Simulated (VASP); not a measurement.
# Nb (Im-3m) in VASP: a series of runs

Nb is run at these levels: PBE; tasks: electric field gradients.

All numbers are computed with VASP 6.6.1; they aren't measurements. Logs are shortened: lines on timing, memory, paths and dates and some standing lists are left out, and cuts for length are marked.

## Step 1: The cell of the first run

Symmetry: Im-3m, No. 229, cubic system. Conventional cell: a = 3.353 Å, b = 3.353 Å, c = 3.353 Å, α = 90.00°, β = 90.00°, γ = 90.00°. Within 3.8 Å of Nb (site symmetry m-3m) lie 14 Nb at 2.90 to 3.35 Å.

## Step 2: Electric field gradients, PBE (volume scaled by 1.04)

File INCAR:

```
  PREC = Accurate
  ENCUT = 520
  EDIFF = 1E-8
  ISMEAR = -1
  SIGMA = 0.08
  LREAL = False
  LASPH = True
  NELM = 100
  ALGO = Normal
  ISIF = 2
  LWAVE = False
  LCHARG = False
  GGA = PE
  LEFG = True
  NBANDS = 12
```

File KPOINTS:

```
Automatic mesh
0
Gamma
  16 16 16
```

File POSCAR:

```
Nb
1.0
   -1.6766897759      1.6766897759      1.6766897759
    1.6766897759     -1.6766897759      1.6766897759
    1.6766897759      1.6766897759     -1.6766897759
Nb
1
Direct
    0.0000000000      0.0000000000      0.0000000000
```

Potentials or basis: VASP PAW PBE potentials, release 64 (Nb_sv).

Started as:

```bash
cat potpaw_PBE.64/Nb_sv/POTCAR > POTCAR
mpirun -np 1 vasp_std > vasp.out
```

OUTCAR:

```text
PREC = Accurate
   ENCUT = 520
   EDIFF = 1E-8
   ISMEAR = -1
   LREAL = False
   LASPH = True
   NELM = 100
   ISIF = 2
   GGA = PE

 ion  position               nearest neighbor table
   1  0.000  0.000  0.000-

  LATTYP: Found a body centered cubic cell.
 ALAT       =     3.3533795518

  Lattice vectors:

 A1 = (  -1.6766897759,   1.6766897759,   1.6766897759)
 A2 = (   1.6766897759,  -1.6766897759,   1.6766897759)
 A3 = (   1.6766897759,   1.6766897759,  -1.6766897759)

Analysis of symmetry for initial positions (statically):
=====================================================================
 Subroutine PRICEL returns:
 Original cell was already a primitive cell.

 Routine SETGRP: Setting up the symmetry group for a
 body centered cubic supercell.

 Subroutine GETGRP returns: Found 48 space group operations
 (whereof 48 operations were pure point group operations)
 out of a pool of 48 trial point group operations.

The static configuration has the point symmetry O_h .

Analysis of symmetry for dynamics (positions and initial velocities):
=====================================================================
 Subroutine PRICEL returns:
 Original cell was already a primitive cell.

 Routine SETGRP: Setting up the symmetry group for a
 body centered cubic supercell.

 Subroutine GETGRP returns: Found 48 space group operations
 (whereof 48 operations were pure point group operations)
 out of a pool of 48 trial point group operations.

The dynamic configuration has the point symmetry O_h .

 Subroutine INISYM returns: Found 48 space group operations
 (whereof 48 operations are pure point group operations),
 and found     1 'primitive' translations

----------------------------------------------------------------------------------------

                                     Primitive cell

  volume of cell :      18.8546

  direct lattice vectors                    reciprocal lattice vectors
    -1.676689776  1.676689776  1.676689776     0.000000000  0.298206625  0.298206625
     1.676689776 -1.676689776  1.676689776     0.298206625  0.000000000  0.298206625
     1.676689776  1.676689776 -1.676689776     0.298206625  0.298206625  0.000000000
[... 125 lines left out ...]
  ---------------------------------------------------
  free energy    TOTEN  =       -10.21751868 eV

  energy without entropy =      -10.18456190  energy(sigma->0) =      -10.20104029

 E-fermi :  10.5685     XC(G=0): -12.2648

 val. band max:       10.5640273997   @ k =  -0.2500   0.3125   0.1250
 cond. band min:      10.5872816134   @ k =   0.1250   0.0000   0.0000
 fundamental gap:      0.0232542137
 Fermi energy:        10.5685125352

 k-point     1 :       0.0000    0.0000    0.0000
  band No.  band energies     occupation
      1     -43.8736      2.00000
      2     -19.2621      2.00000
      3     -19.2621      2.00000
      4     -19.2621      2.00000
      5       4.6971      2.00000
      6      10.9325      0.02091
      7      10.9325      0.02091
      8      10.9325      0.02091
      9      13.6927      0.00000
     10      13.6927      0.00000
     11      24.6422      0.00000
     12      24.6422      0.00000
[... 331 lines left out ...]
 k-point    24 :       0.2500    0.1875   -0.0000
  band No.  band energies     occupation
      1     -43.6936      2.00000
      2     -20.1834      2.00000
      3     -19.6421      2.00000
      4     -19.3632      2.00000
      5       7.9065      2.00000
      6       9.3626      2.00000
      7      10.1171      1.99294
      8      13.1518      0.00000
      9      14.3901      0.00000
     10      16.1451      0.00000
     11      23.1263      0.00000
     12      24.6945      0.00000

 [... further k-points ...]

------------------------ aborting loop because EDIFF is reached ----------------------------------------

  FORCE on cell =-STRESS in cart. coord.  units (eV):
  Direction    XX          YY          ZZ          XY          YZ          ZX
  --------------------------------------------------------------------------------------
  -------------------------------------------------------------------------------------
  Total       -0.7617370     -0.7617370     -0.7617370      0.0000000     -0.0000000      0.0000000
  in kB      -64.7287928    -64.7287928    -64.7287928      0.0000000     -0.0000000      0.0000000
  external PRESSURE =     -64.7287928 kB  Pullay stress =       0.0000000 kB

 VOLUME and BASIS-vectors are now :
 -----------------------------------------------------------------------------
  energy-cutoff  :      520.00
  volume of cell :       18.85
      direct lattice vectors                 reciprocal lattice vectors
    -1.676689776  1.676689776  1.676689776     0.000000000  0.298206625  0.298206625
     1.676689776 -1.676689776  1.676689776     0.298206625  0.000000000  0.298206625
     1.676689776  1.676689776 -1.676689776     0.298206625  0.298206625  0.000000000

 POSITION                                       TOTAL-FORCE (eV/Angst)
 -----------------------------------------------------------------------------------
      0.00000      0.00000      0.00000         0.000000     -0.000000      0.000000
 -----------------------------------------------------------------------------------
    total drift:                                0.000000      0.000000     -0.000000

  FREE ENERGIE OF THE ION-ELECTRON SYSTEM (eV)
  ---------------------------------------------------
  free  energy   TOTEN  =       -10.2175186812 eV

  energy  without entropy=      -10.1845619039  energy(sigma->0) =      -10.20104029

 Electric field gradients (V/A^2)
---------------------------------------------------------------------
 ion       V_xx      V_yy      V_zz      V_xy      V_xz      V_yz
---------------------------------------------------------------------
   1      -0.000    -0.000    -0.000     0.000     0.000     0.000
---------------------------------------------------------------------

 Electric field gradients after diagonalization (V/A^2)
 (convention: |V_zz| > |V_xx| > |V_yy|)
----------------------------------------------------------------------
 ion       V_xx      V_yy      V_zz     asymmetry (V_yy - V_xx)/ V_zz
----------------------------------------------------------------------
   1      -0.000    -0.000     0.000       0.000
----------------------------------------------------------------------

           NMR quadrupolar parameters

 Cq : quadrupolar parameter    Cq=e*Q*V_zz/h
 eta: asymmetry parameters     (V_yy - V_xx)/ V_zz
 Q  : nuclear electric quadrupole moment in mb (millibarn)
----------------------------------------------------------------------
 ion       Cq(MHz)       eta       Q (mb)
----------------------------------------------------------------------
   1       0.000       0.000       1.000
----------------------------------------------------------------------
```

OSZICAR:

```text
N       E                     dE             d eps       ncg     rms          rms(c)
DAV:   1     0.117448432620E+03    0.11745E+03   -0.72221E+03  3496   0.107E+03
DAV:   2    -0.570858103284E+01   -0.12316E+03   -0.11873E+03  3728   0.389E+02
DAV:   3    -0.103815945184E+02   -0.46730E+01   -0.44215E+01  5096   0.651E+01
DAV:   4    -0.106708701509E+02   -0.28928E+00   -0.28713E+00  4956   0.144E+01
DAV:   5    -0.106792975373E+02   -0.84274E-02   -0.84226E-02  5056   0.216E+00    0.667E+00
DAV:   6    -0.102599146804E+02    0.41938E+00   -0.63642E-01  5584   0.100E+01    0.228E+00
DAV:   7    -0.102126008075E+02    0.47314E-01   -0.18234E-01  5752   0.532E+00    0.953E-01
DAV:   8    -0.102174697054E+02   -0.48689E-02   -0.12043E-02  4184   0.144E+00    0.430E-02
DAV:   9    -0.102175091033E+02   -0.39398E-04   -0.91338E-04  5608   0.293E-01    0.378E-02
DAV:  10    -0.102175253183E+02   -0.16215E-04   -0.24879E-05  4140   0.645E-02    0.129E-02
DAV:  11    -0.102175191435E+02    0.61748E-05   -0.51519E-06  4600   0.379E-02    0.255E-03
DAV:  12    -0.102175188503E+02    0.29324E-06   -0.23526E-07  5524   0.574E-03    0.140E-03
DAV:  13    -0.102175186977E+02    0.15258E-06   -0.73291E-09  3196   0.120E-03    0.249E-04
DAV:  14    -0.102175186867E+02    0.11014E-07   -0.12987E-09  2340   0.559E-04    0.169E-04
DAV:  15    -0.102175186812E+02    0.54786E-08   -0.49965E-10  2228   0.280E-04
   1 F= -.10217519E+02 E0= -.10201040E+02  d E =-.329568E-01
```

Wall time 12 s (1 thread of Intel Xeon 6975P-C (Granite Rapids), shared host); peak memory 0.16 GiB.

Results:

```
Free energy : -10.2175 eV
Pressure    : -6.5 GPa
```

Levels at points of the mesh, in eV from the Fermi level:
```
           k point  band 3  band 4  band 5  band 6  band 7  band 8  band 9  band 10
(0.00, 0.00, 0.00)  -29.83  -29.83   -5.87    0.36    0.36    0.36    3.12     3.12
(0.50, 0.00, 0.00)  -30.20  -29.84   -3.55   -1.54    2.05    3.13    3.77     6.00
(0.50, 0.50, 0.50)  -30.64  -30.64   -3.48   -3.48    5.28    5.28    5.28     8.68
```

Caveat: without QUAD_EFG the Cq values of the log hold for a quadrupole moment of 1 mb, not for the nuclei.

## Step 3: Electric field gradients, PBE (volume scaled by 1.04)

File INCAR:

```
SYSTEM = Nb
ALGO = Normal
EDIFF = 1E-8
ENCUT = 520
GGA = PE
ISIF = 2
ISMEAR = -1
LASPH = .TRUE.
LCHARG = .FALSE.
LEFG = .TRUE.
LREAL = .FALSE.
LWAVE = .FALSE.
NBANDS = 12
NELM = 80
PREC = Accurate
SIGMA = 0.08
```

File KPOINTS:

```
k-points
0
G
  16 16 16
  0 0 0
```

POSCAR is that of step 2.

Potentials or basis: VASP PAW PBE potentials, release 64 (Nb_sv).

Started as:

```bash
cat potpaw_PBE.64/Nb_sv/POTCAR > POTCAR
mpirun -np 1 vasp_std > vasp.out
```

OUTCAR:

```text
SYSTEM = Nb
   EDIFF = 1E-8
   ENCUT = 520
   GGA = PE
   ISIF = 2
   ISMEAR = -1
   LASPH = .TRUE.
   LREAL = .FALSE.
   NELM = 80
   PREC = Accurate

 ion  position               nearest neighbor table
   1  0.000  0.000  0.000-

  LATTYP: Found a body centered cubic cell.
 ALAT       =     3.3533795518

  Lattice vectors:

 A1 = (  -1.6766897759,   1.6766897759,   1.6766897759)
 A2 = (   1.6766897759,  -1.6766897759,   1.6766897759)
 A3 = (   1.6766897759,   1.6766897759,  -1.6766897759)

Analysis of symmetry for initial positions (statically):
=====================================================================
 Subroutine PRICEL returns:
 Original cell was already a primitive cell.

 Routine SETGRP: Setting up the symmetry group for a
 body centered cubic supercell.

 Subroutine GETGRP returns: Found 48 space group operations
 (whereof 48 operations were pure point group operations)
 out of a pool of 48 trial point group operations.

The static configuration has the point symmetry O_h .

Analysis of symmetry for dynamics (positions and initial velocities):
=====================================================================
 Subroutine PRICEL returns:
 Original cell was already a primitive cell.

 Routine SETGRP: Setting up the symmetry group for a
 body centered cubic supercell.

 Subroutine GETGRP returns: Found 48 space group operations
 (whereof 48 operations were pure point group operations)
 out of a pool of 48 trial point group operations.

The dynamic configuration has the point symmetry O_h .

 Subroutine INISYM returns: Found 48 space group operations
[... 162 lines left out ...]
     11      24.6422      0.00000
     12      24.6422      0.00000
[... 331 lines left out ...]
 k-point    24 :       0.2500    0.1875   -0.0000
  band No.  band energies     occupation
      1     -43.6936      2.00000
      2     -20.1834      2.00000
      3     -19.6421      2.00000
      4     -19.3632      2.00000
      5       7.9065      2.00000
      6       9.3626      2.00000
      7      10.1171      1.99294
      8      13.1518      0.00000
      9      14.3901      0.00000
     10      16.1451      0.00000
     11      23.1263      0.00000
     12      24.6945      0.00000

 [... further k-points ...]

------------------------ aborting loop because EDIFF is reached ----------------------------------------

  FORCE on cell =-STRESS in cart. coord.  units (eV):
  Direction    XX          YY          ZZ          XY          YZ          ZX
  --------------------------------------------------------------------------------------
  -------------------------------------------------------------------------------------
  Total       -0.7617370     -0.7617370     -0.7617370      0.0000000     -0.0000000      0.0000000
  in kB      -64.7287928    -64.7287928    -64.7287928      0.0000000     -0.0000000      0.0000000
  external PRESSURE =     -64.7287928 kB  Pullay stress =       0.0000000 kB

 VOLUME and BASIS-vectors are now :
 -----------------------------------------------------------------------------
  energy-cutoff  :      520.00
  volume of cell :       18.85
      direct lattice vectors                 reciprocal lattice vectors
    -1.676689776  1.676689776  1.676689776     0.000000000  0.298206625  0.298206625
     1.676689776 -1.676689776  1.676689776     0.298206625  0.000000000  0.298206625
     1.676689776  1.676689776 -1.676689776     0.298206625  0.298206625  0.000000000

 POSITION                                       TOTAL-FORCE (eV/Angst)
 -----------------------------------------------------------------------------------
      0.00000      0.00000      0.00000         0.000000     -0.000000      0.000000
 -----------------------------------------------------------------------------------
    total drift:                                0.000000      0.000000     -0.000000

  FREE ENERGIE OF THE ION-ELECTRON SYSTEM (eV)
  ---------------------------------------------------
  free  energy   TOTEN  =       -10.2175186812 eV

  energy  without entropy=      -10.1845619039  energy(sigma->0) =      -10.20104029

 Electric field gradients (V/A^2)
---------------------------------------------------------------------
 ion       V_xx      V_yy      V_zz      V_xy      V_xz      V_yz
---------------------------------------------------------------------
   1      -0.000    -0.000    -0.000     0.000     0.000     0.000
---------------------------------------------------------------------

 Electric field gradients after diagonalization (V/A^2)
 (convention: |V_zz| > |V_xx| > |V_yy|)
----------------------------------------------------------------------
 ion       V_xx      V_yy      V_zz     asymmetry (V_yy - V_xx)/ V_zz
----------------------------------------------------------------------
   1      -0.000    -0.000     0.000       0.000
----------------------------------------------------------------------

           NMR quadrupolar parameters

 Cq : quadrupolar parameter    Cq=e*Q*V_zz/h
 eta: asymmetry parameters     (V_yy - V_xx)/ V_zz
 Q  : nuclear electric quadrupole moment in mb (millibarn)
----------------------------------------------------------------------
 ion       Cq(MHz)       eta       Q (mb)
----------------------------------------------------------------------
   1       0.000       0.000       1.000
----------------------------------------------------------------------
```

OSZICAR:

```text
N       E                     dE             d eps       ncg     rms          rms(c)
DAV:   1     0.117448432620E+03    0.11745E+03   -0.72221E+03  3496   0.107E+03
DAV:   2    -0.570858103284E+01   -0.12316E+03   -0.11873E+03  3728   0.389E+02
DAV:   3    -0.103815945184E+02   -0.46730E+01   -0.44215E+01  5096   0.651E+01
DAV:   4    -0.106708701509E+02   -0.28928E+00   -0.28713E+00  4956   0.144E+01
DAV:   5    -0.106792975373E+02   -0.84274E-02   -0.84226E-02  5056   0.216E+00    0.667E+00
DAV:   6    -0.102599146804E+02    0.41938E+00   -0.63642E-01  5584   0.100E+01    0.228E+00
DAV:   7    -0.102126008075E+02    0.47314E-01   -0.18234E-01  5752   0.532E+00    0.953E-01
DAV:   8    -0.102174697054E+02   -0.48689E-02   -0.12043E-02  4184   0.144E+00    0.430E-02
DAV:   9    -0.102175091033E+02   -0.39398E-04   -0.91338E-04  5608   0.293E-01    0.378E-02
DAV:  10    -0.102175253183E+02   -0.16215E-04   -0.24879E-05  4140   0.645E-02    0.129E-02
DAV:  11    -0.102175191435E+02    0.61748E-05   -0.51519E-06  4600   0.379E-02    0.255E-03
DAV:  12    -0.102175188503E+02    0.29324E-06   -0.23526E-07  5524   0.574E-03    0.140E-03
DAV:  13    -0.102175186977E+02    0.15258E-06   -0.73291E-09  3196   0.120E-03    0.249E-04
DAV:  14    -0.102175186867E+02    0.11014E-07   -0.12987E-09  2340   0.559E-04    0.169E-04
DAV:  15    -0.102175186812E+02    0.54786E-08   -0.49965E-10  2228   0.280E-04
   1 F= -.10217519E+02 E0= -.10201040E+02  d E =-.329568E-01
```

It took 12 s on 1 thread of Intel Xeon 6975P-C (Granite Rapids), shared host; peak memory 0.15 GiB.

What came out:

| Quantity | Value |
| --- | --- |
| Free energy | -10.2175 eV |
| Pressure | -6.5 GPa |

Caveat: without QUAD_EFG the Cq values of the log hold for a quadrupole moment of 1 mb, not for the nuclei.
